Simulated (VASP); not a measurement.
A run of VASP 6.6.1 is set up as follows.

Contents of INCAR:

```
PREC     = Accurate       # precision mode
ENCUT    = 400            # plane-wave cutoff, eV
EDIFF    = 1E-6           # SCF threshold, eV
ISMEAR   = 0              # smearing method
SIGMA    = 0.05           # smearing width, eV
LREAL    = False          # projectors in reciprocal space
LASPH    = True           # aspherical terms in the spheres
NELM     = 120            # most SCF steps
ALGO     = Normal         # electronic algorithm
ISIF     = 2              # what is computed and relaxed
LWAVE    = False          # write WAVECAR
LCHARG   = False          # write CHGCAR
GGA      = PE             # functional
NBANDS   = 19             # bands
GGA_COMPAT= False        
NELMDL   = -8
```

The input KPOINTS:

```
Automatic mesh
0
Gamma
  24 24 1
```

The input POSCAR:

```
ZrS2
1.0
    3.6299990400      0.0000000000      0.0000000000
   -1.8149995200      3.1436713800      0.0000000000
    0.0000000000      0.0000000000     15.9156400000
Zr S
1 2
Direct
    0.0000000000      0.0000000000      0.5000000000
    0.3333333300      0.6666666700      0.5915966900
    0.6666666700      0.3333333300      0.4084033100
```

Potentials or basis: VASP PAW PBE potentials, release 64 (Zr_sv, S).

Launch:

```bash
$ cat potpaw_PBE.64/Zr_sv/POTCAR potpaw_PBE.64/S/POTCAR > POTCAR
$ mpirun -np 1 vasp_std > vasp.out
```

Problem. Predict the largest force.

Solution. 0.196 eV/Å.

Problem. What does it give for the band gap on the k mesh?

Solution. 1.07 eV (least direct gap 1.68 eV).

Forces in eV/Å, atoms in the order of the input:
```
Zr   0.000  0.000  0.000
S    0.000  0.000  0.196
S    0.000  0.000 -0.196
```

Caveat: there is no dipole correction, which matters where the two faces differ.

Timing: the PBE single point behind this (3 atoms in its input) took 5.1 min on one MPI rank of Intel Xeon 8481C. The host was shared with other jobs, which can slow a run.
